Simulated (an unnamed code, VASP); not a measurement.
## ScAl3 in VASP and in the unnamed code

```
Sc Al
1.0
     4.06999    0.00000    0.00000
     0.00000    4.06999    0.00000
     0.00000    0.00000    4.06999
Sc Al
1 3
Direct
  0.00000 0.00000 0.00000
  0.50000 0.00000 0.50000
  0.00000 0.50000 0.50000
  0.50000 0.50000 0.00000
```

Alike in both runs: functional PBEsol; k mesh 6 × 6 × 6; occupations methfessel-paxton of order 1, width 0.05 eV; no spin polarisation.

The unnamed code relaxed the structure, and its values are those at the end. VASP's run is a single point on that final structure, the one shown.

|  | VASP | unnamed code |
| --- | --- | --- |
| version | VASP 6.6.1 | unnamed code |
| potentials or method | VASP PAW PBE potentials, release 64 (Sc_sv, Al), cutoff 520 eV | plane waves, PAW |
| valence electrons in the cell | 20 | 20 |

|  | VASP | unnamed code | unnamed code less VASP |
| --- | --- | --- | --- |
| pressure (GPa) | 0.1 | 0.0 | -0.12 |

VASP's potentials were made for PBE, not for PBEsol. With one functional, cell and mesh, what is left measures potentials, basis and numerics.

Run times:

|  | VASP | unnamed code |
| --- | --- | --- |
| wall time | not given | 5.3 s |
| run on | 1 core | 1 thread |
| processor | Intel Xeon Platinum 8559C (Emerald Rapids) | Arm Neoverse V2 |
| launch command | `mpirun -np 1 vasp_std > vasp.out` | not recorded |

Each run was timed once on a shared host, so it is rough. The unnamed code's time covers its whole relaxation, of 4 steps. The unnamed code was a development build. These times show the scale of the cost.
